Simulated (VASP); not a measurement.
# N (P6_3/mmc) in VASP: a series of runs

N is run at these levels: PBE-based screened hybrid with 25 % exact exchange, PBE-based screened hybrid with 30 % exact exchange, PBE-based screened hybrid with 40 % exact exchange; tasks: single point.

Everything below comes from runs of VASP 6.6.1. Logs are shortened: lines on timing, memory, paths and dates and some standing lists are left out, and cuts for length are marked.

## (1) The cell of the first run

It takes space group P6_3/mmc (No. 194, hexagonal). The conventional cell has a = 4.167 Å, b = 4.167 Å, c = 7.006 Å, α = 90.00°, β = 90.00°, γ = 120.00°. N (site symmetry 3m) has 1 N at 1.11 Å within 1.5 Å.

## (2) Single point, PBE-based screened hybrid with 25 % exact exchange

Input file POSCAR:

```
N
1.0
    4.1672328106      0.0000000000      0.0000000000
   -2.0836164053      3.6089294775      0.0000000000
    0.0000000000      0.0000000000      7.0060035100
N
4
Direct
    0.6666666667      0.3333333333      0.6710699600
    0.6666666667      0.3333333333      0.8289300400
    0.3333333333      0.6666666667      0.1710699600
    0.3333333333      0.6666666667      0.3289300400
```

Input file INCAR.step1:

```
PREC     = Accurate       # precision mode
ENCUT    = 520            # plane-wave cutoff, eV
EDIFF    = 1E-5           # SCF threshold, eV
ISMEAR   = -1             # smearing method
SIGMA    = 0.05           # smearing width, eV
LREAL    = False          # projectors in reciprocal space
LASPH    = True           # aspherical terms in the spheres
NELM     = 80             # most SCF steps
ALGO     = Normal         # electronic algorithm
ISIF     = 2              # what is computed and relaxed
LWAVE    = True           # write WAVECAR
LCHARG   = False          # write CHGCAR
NBANDS   = 18             # bands
GGA      = PE             # functional
```

Input file INCAR.step2:

```
PREC     = Accurate       # precision mode
ENCUT    = 520            # plane-wave cutoff, eV
EDIFF    = 1E-6           # SCF threshold, eV
ISMEAR   = -1             # smearing method
SIGMA    = 0.05           # smearing width, eV
LREAL    = False          # projectors in reciprocal space
LASPH    = True           # aspherical terms in the spheres
NELM     = 80             # most SCF steps
ALGO     = Normal         # electronic algorithm
ISIF     = 2              # what is computed and relaxed
LWAVE    = False          # write WAVECAR
LCHARG   = False          # write CHGCAR
GGA      = PE             # functional
LHFCALC  = True           # exact exchange
AEXX     = 0.25           # exact-exchange fraction
HFSCREEN = 0.2            # screening, 1/A
PRECFOCK = Normal       
NBANDS   = 18             # bands
ISTART   = 1
```

Input file KPOINTS:

```
regular mesh
0
Gamma
  4 4 2
```

Potentials or basis: VASP PAW PBE potentials, release 64 (N).

Run with:

```
> cat potpaw_PBE.64/N/POTCAR > POTCAR
> cp INCAR.step1 INCAR
> mpirun -np 1 vasp_std > vasp.out
> cp INCAR.step2 INCAR
> mpirun -np 1 vasp_std > vasp.out
```

OUTCAR:

```text
PREC = Accurate
   ENCUT = 520
   EDIFF = 1E-6
   ISMEAR = -1
   LREAL = False
   LASPH = True
   NELM = 80
   ISIF = 2
   GGA = PE
   LHFCALC = True
   AEXX = 0.25
   HFSCREEN = 0.2
   PRECFOCK = Normal
   ISTART = 1

 ion  position               nearest neighbor table
   1  0.667  0.333  0.671-   2 1.11
   2  0.667  0.333  0.829-   1 1.11
   3  0.333  0.667  0.171-   4 1.11
   4  0.333  0.667  0.329-   3 1.11

  LATTYP: Found a hexagonal cell.
 ALAT       =     4.1672328106
 C/A-ratio  =     1.6812124084

  Lattice vectors:

 A1 = (   4.1672328106,   0.0000000000,   0.0000000000)
 A2 = (  -2.0836164053,   3.6089294775,   0.0000000000)
 A3 = (   0.0000000000,   0.0000000000,   7.0060035100)

Analysis of symmetry for initial positions (statically):
=====================================================================
 Subroutine PRICEL returns:
 Original cell was already a primitive cell.

 Routine SETGRP: Setting up the symmetry group for a
 hexagonal supercell.

 Subroutine GETGRP returns: Found 24 space group operations
 (whereof 12 operations were pure point group operations)
 out of a pool of 24 trial point group operations.

The static configuration has the point symmetry D_3d.
 The point group associated with its full space group is D_6h.

Analysis of symmetry for dynamics (positions and initial velocities):
=====================================================================
 Subroutine PRICEL returns:
 Original cell was already a primitive cell.

 Routine SETGRP: Setting up the symmetry group for a
 hexagonal supercell.

 Subroutine GETGRP returns: Found 24 space group operations
 (whereof 12 operations were pure point group operations)
 out of a pool of 24 trial point group operations.

The dynamic configuration has the point symmetry D_3d.
 The point group associated with its full space group is D_6h.

 Subroutine INISYM returns: Found 24 space group operations
 (whereof 12 operations are pure point group operations),
 and found     1 'primitive' translations

----------------------------------------------------------------------------------------

                                     Primitive cell

  volume of cell :     105.3650

  direct lattice vectors                    reciprocal lattice vectors
     4.167232811  0.000000000  0.000000000     0.239967395  0.138545240  0.000000000
    -2.083616405  3.608929477  0.000000000     0.000000000  0.277090480  0.000000000
     0.000000000  0.000000000  7.006003510     0.000000000  0.000000000  0.142734727

  length of vectors
     4.167232811  4.167232811  7.006003510     0.277090480  0.277090480  0.142734727

  position of ions in fractional coordinates (direct lattice)
     0.666666667  0.333333333  0.671069960
     0.666666667  0.333333333  0.828930040
     0.333333333  0.666666667  0.171069960
     0.333333333  0.666666667  0.328930040

  ion indices of the primitive-cell ions
   primitive index   ion index
                 1           1
                 2           2
                 3           3
                 4           4

----------------------------------------------------------------------------------------

 KPOINTS: regular mesh

Automatic generation of k-mesh.
 Grid dimensions read from file:
 generate k-points for:    4    4    2

 Generating k-lattice:

  Cartesian coordinates                     Fractional coordinates (reciprocal lattice)
     0.059991849  0.034636310  0.000000000     0.250000000  0.000000000  0.000000000
     0.000000000  0.069272620  0.000000000     0.000000000  0.250000000  0.000000000
     0.000000000  0.000000000  0.071367364     0.000000000  0.000000000  0.500000000

  Length of vectors
     0.069272620  0.069272620  0.071367364

  Shift w.r.t. Gamma in fractional coordinates (k-lattice)
     0.000000000  0.000000000  0.000000000

 Subroutine IBZKPT returns following result:
 ===========================================

 Found      8 irreducible k-points:

 Following reciprocal coordinates:
            Coordinates               Weight
  0.000000  0.000000  0.000000      1.000000
  0.250000  0.000000  0.000000      6.000000
  0.500000  0.000000  0.000000      3.000000
  0.250000  0.250000  0.000000      6.000000
  0.000000  0.000000  0.500000      1.000000
  0.250000  0.000000  0.500000      6.000000
  0.500000  0.000000  0.500000      3.000000
  0.250000  0.250000  0.500000      6.000000
   k-points           NKPTS =      8   k-points in BZ     NKDIM =     32   number of bands    NBANDS=     18
   number of dos      NEDOS =    301   number of ions     NIONS =      4
   total plane-waves  NPLWV =  55296
   dimension x,y,z NGX =    32 NGY =   32 NGZ =   54
   dimension x,y,z NGXF=    64 NGYF=   64 NGZF=  108
   ions per type =               4
   NGX,Y,Z   is equivalent  to a cutoff of  12.77, 12.77, 12.81 a.u.
   NGXF,Y,Z  is equivalent  to a cutoff of  25.53, 25.53, 25.63 a.u.
 SYSTEM =  unknown system
   PREC   = accura    normal or accurate (medium, high low for compatibility)
   ISTART =      1    job   : 0-new  1-cont  2-samecut
   ICHARG =      0    charge: 1-file 2-atom 10-const
   ISPIN  =      1    spin polarized calculation?
   LNONCOLLINEAR =      F non collinear calculations
   LSORBIT =      F    spin-orbit coupling
   LASPH  =      T    aspherical Exc in radial PAW
   ENCUT  =  520.0 eV  38.22 Ry    6.18 a.u.   7.75  7.75 13.03*2*pi/ulx,y,z
   NELM   =     80;   NELMIN=  2; NELMDL=  0     # of ELM steps
   EDIFF  = 0.1E-05   stopping-criterion for ELM
   LREAL  =      F    real-space projection
   EDIFFG = 0.1E-04   stopping-criterion for IOM
   NSW    =      0    number of steps for IOM
   IBRION =     -1    ionic relax: 0-MD 1-quasi-New 2-CG
   NFREE  =      0    steps in history (QN), initial steepest desc. (CG)
   ISIF   =      2    stress and relaxation
   ISYM   =      3    0-nonsym 1-usesym 2-fastsym
   POTIM  = 0.5000    time-step for ionic-motion
   TEBEG  =    0.0;   TEEND  =   0.0 temperature during run
   PSTRESS=    0.0 pullay stress
   NELECT =      20.0000    total number of electrons
   NUPDOWN=      -1.0000    fix difference up-down
   EMIN   =  10.00;   EMAX   =-10.00  energy-range for DOS
   EFERMI =   0.00;   METHOD = LEGACY
   ISMEAR =    -1;   SIGMA  =   0.05  broadening in eV -4-tet -1-fermi 0-gaus
   EFERMI_NEDOS =   21; number of points for ismear=-14 and -15
   IALGO  =     38    algorithm
   IMIX   =      1    mixing-type and parameters
     AMIX     =   0.40;   BMIX     =  1.00
     AMIX_MAG =   1.60;   BMIX_MAG =  1.00
  volume/ion in A,a.u.               =      26.34       177.76
  Fermi-wavevector in a.u.,A,eV,Ry     =   0.940848  1.777944 12.043801  0.885194
  Thomas-Fermi vector in A             =   2.068300
   LORBIT       =      0    0 simple, 1 ext, 2 COOP (PROOUT), +10 PAW based schemes
   GGA     = PE    functional components
   LHFCALC =     T    Hartree Fock is set to
   PRECFOCK=normal    Normal, Fast or Accurate (Low or Medium for compatibility)
   ENCUT4O =  -1.0   cutoff for four orbital integrals eV
   NKREDX  =     1    reduce k-point grid by
   NKREDY  =     1    reduce k-point grid by
   NKREDZ  =     1    reduce k-point grid by
   AEXX    =    0.2500 exact exchange contribution
   HFSCREEN=    0.2000 screening length (either q_TF or 0.3 A-1)
   HFSCREENC=   0.2000 screening length for correlation (either q_TF or 0.3 A-1)
   ENCUTFOCK=  -1.0 apply spherical cutoff to Coloumb kernel
   IVDW    =     0    specifies the selected vdW correction
   LEPSILON=     F    determine dielectric tensor
   LRPA    =     F    only Hartree local field effects (RPA)
 non-spin polarized calculation
  energy-cutoff  :      520.00
  volume of cell :      105.37
 maximum number of plane-waves:      2882
 NGX is ok and might be reduce to    32

 number of electron      20.0000001 magnetization

 Free energy of the ion-electron system (eV)
  ---------------------------------------------------
  ext. energy  EPLUGINS =         0.00000000
  ---------------------------------------------------
  free energy    TOTEN  =       -40.99954081 eV

  energy without entropy =      -40.99954081  energy(sigma->0) =      -40.99954081

 E-fermi :  -7.1662     XC(G=0):  -4.9417

 val. band max:       -8.2744397023   @ k =   0.0000   0.0000   0.0000
 cond. band min:       1.1621711361   @ k =   0.2500   0.2500   0.0000
 fundamental gap:      9.4366108384
 Fermi energy:        -7.1662371743

 k-point     1 :       0.0000    0.0000    0.0000
  band No.  band energies     occupation
      1     -28.1421      2.00000
      2     -28.1152      2.00000
      3     -12.7100      2.00000
      4     -11.9499      2.00000
      5      -9.6756      2.00000
      6      -9.6756      2.00000
[... 10 lines left out ...]
     17       6.1706      0.00000
     18      10.1573      0.00000

 k-point     2 :       0.2500    0.0000    0.0000
  band No.  band energies     occupation
      1     -28.1312      2.00000
      2     -28.1113      2.00000
      3     -12.5871      2.00000
      4     -12.0207      2.00000
      5      -9.8663      2.00000
      6      -9.7863      2.00000
[... 10 lines left out ...]
     17       7.2861      0.00000
     18       7.8056      0.00000

 k-point     3 :       0.5000    0.0000    0.0000
  band No.  band energies     occupation
      1     -28.1187      2.00000
      2     -28.1098      2.00000
      3     -12.4002      2.00000
      4     -12.1546      2.00000
      5     -10.0145      2.00000
      6      -9.9074      2.00000
[... 10 lines left out ...]
     17       6.5746      0.00000
     18       7.6254      0.00000

 k-point     4 :       0.2500    0.2500    0.0000
  band No.  band energies     occupation
      1     -28.1187      2.00000
      2     -28.1098      2.00000
      3     -12.4032      2.00000
      4     -12.1513      2.00000
      5      -9.9564      2.00000
      6      -9.8841      2.00000
[... 10 lines left out ...]
     17       6.7253      0.00000
     18       8.0183      0.00000

 k-point     5 :       0.0000    0.0000    0.5000
  band No.  band energies     occupation
      1     -28.1287      2.00000
      2     -28.1287      2.00000
      3     -12.3852      2.00000
      4     -12.3852      2.00000
      5      -9.6234      2.00000
      6      -9.6234      2.00000
[... 10 lines left out ...]
     17       8.2885      0.00000
     18       8.2885      0.00000

 k-point     6 :       0.2500    0.0000    0.5000
  band No.  band energies     occupation
      1     -28.1214      2.00000
      2     -28.1214      2.00000
      3     -12.3410      2.00000
      4     -12.3410      2.00000
      5      -9.7665      2.00000
      6      -9.7665      2.00000
[... 10 lines left out ...]
     17       8.1870      0.00000
     18       8.1870      0.00000

 k-point     7 :       0.5000    0.0000    0.5000
  band No.  band energies     occupation
      1     -28.1143      2.00000
      2     -28.1143      2.00000
      3     -12.2957      2.00000
      4     -12.2957      2.00000
      5      -9.8946      2.00000
      6      -9.8946      2.00000
[... 10 lines left out ...]
     17       6.3942      0.00000
     18       6.3942      0.00000

 k-point     8 :       0.2500    0.2500    0.5000
  band No.  band energies     occupation
      1     -28.1142      2.00000
      2     -28.1142      2.00000
      3     -12.2954      2.00000
      4     -12.2954      2.00000
      5      -9.8469      2.00000
      6      -9.8469      2.00000
[... 10 lines left out ...]
     17       6.9512      0.00000
     18       6.9512      0.00000

------------------------ aborting loop because EDIFF is reached ----------------------------------------

  FORCE on cell =-STRESS in cart. coord.  units (eV):
  Direction    XX          YY          ZZ          XY          YZ          ZX
  --------------------------------------------------------------------------------------
  -------------------------------------------------------------------------------------
  Total        0.0097337      0.0097337     -1.2208026      0.0000000      0.0000000      0.0000000
  in kB        0.1480096      0.1480096    -18.5634848      0.0000000      0.0000000      0.0000000
  external PRESSURE =      -6.0891552 kB  Pullay stress =       0.0000000 kB

 VOLUME and BASIS-vectors are now :
 -----------------------------------------------------------------------------
  energy-cutoff  :      520.00
  volume of cell :      105.37
      direct lattice vectors                 reciprocal lattice vectors
     4.167232811  0.000000000  0.000000000     0.239967395  0.138545240  0.000000000
    -2.083616405  3.608929477  0.000000000     0.000000000  0.277090480  0.000000000
     0.000000000  0.000000000  7.006003510     0.000000000  0.000000000  0.142734727

 POSITION                                       TOTAL-FORCE (eV/Angst)
 -----------------------------------------------------------------------------------
      2.08362      1.20298      4.70152         0.000000      0.000000      0.571415
      2.08362      1.20298      5.80749        -0.000000      0.000000     -0.571415
     -0.00000      2.40595      1.19852         0.000000     -0.000000      0.571415
     -0.00000      2.40595      2.30449         0.000000     -0.000000     -0.571415
 -----------------------------------------------------------------------------------
    total drift:                                0.000000     -0.000000     -0.000000

  FREE ENERGIE OF THE ION-ELECTRON SYSTEM (eV)
  ---------------------------------------------------
  free  energy   TOTEN  =       -40.9995408080 eV

  energy  without entropy=      -40.9995408080  energy(sigma->0) =      -40.99954081
```

It took 2.2 min on 1 thread of Intel Xeon Platinum 8559C (Emerald Rapids), shared host; peak memory 0.32 GiB.

Results:

```yaml
Free_energy: -40.9995 eV
Pressure: -0.6 GPa
Largest_force: 0.571 eV/Å
Band_gap_on_the_k_mesh: 9.44 eV (least direct gap 9.65 eV)
```

Forces in eV/Å, atoms in the order of the input:
```
N    0.000  0.000  0.571
N    0.000  0.000 -0.571
N    0.000  0.000  0.571
N    0.000  0.000 -0.571
```

Stress tensor (GPa, compression positive):
```
 0.01  0.00  0.00
 0.00  0.01  0.00
 0.00  0.00 -1.86
```

Caveat: the k points lie up to 0.45 Å⁻¹ apart; the standard files for N, O and F lose accuracy on very short bonds; this functional lacks dispersion, which holds the molecules together, so the pressure and a relaxed volume are unreliable; the PAW data sets were made with another functional, which shifts forces and pressure a little. A k mesh can miss the band edges.

(Continued in part 2 of 2.)
